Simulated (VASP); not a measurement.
PbS, 2 atoms in the cell. Symmetry: Fm-3m, No. 225, cubic system. The conventional cell has a = 5.851 Å, b = 5.851 Å, c = 5.851 Å, α = 90.00°, β = 90.00°, γ = 90.00°. Pb (site symmetry m-3m) has 6 S at 2.93 Å within 3.9 Å. S (site symmetry m-3m) has 6 Pb at 2.93 Å within 3.9 Å. 

* Program: VASP 6.6.1
* Task: single point
* Functional: PBEsol-based screened hybrid with 25 % exact exchange
* Potentials or basis: VASP PAW PBE potentials, release 64 (Pb_d, S)
* Cutoff: 520 eV
* k mesh: 4 × 4 × 4
* Occupations: fermi-dirac, width 0.05 eV
* Spin: no spin polarisation
* Dipole correction: no
* Grid for exact exchange (PRECFOCK): Normal
* Share of exact exchange: 0.25
* Further INCAR settings: ALGO = Normal; EDIFF = 1e-06; NBANDS = 17
* Screening parameter: 0.207 1/Å

Potentials or basis: VASP PAW PBE potentials, release 64 (Pb_d, S).

Run with:

```bash
$ cat potpaw_PBE.64/Pb_d/POTCAR potpaw_PBE.64/S/POTCAR > POTCAR
$ cp INCAR.step1 INCAR
$ mpirun -np 1 vasp_std > vasp.out
$ cp INCAR.step2 INCAR
$ mpirun -np 1 vasp_std > vasp.out
```

Hardware: 1 thread of Intel(R) Xeon(R) Platinum 8259CL CPU @ 2.50GHz (Skylake/Cascade Lake), with other jobs on the host.

Estimate the wall time of this run.

It took 12 min on 1 thread of Intel(R) Xeon(R) Platinum 8259CL CPU @ 2.50GHz (Skylake/Cascade Lake), on a shared host, peak memory 0.29 GiB. Counts: k points 8.
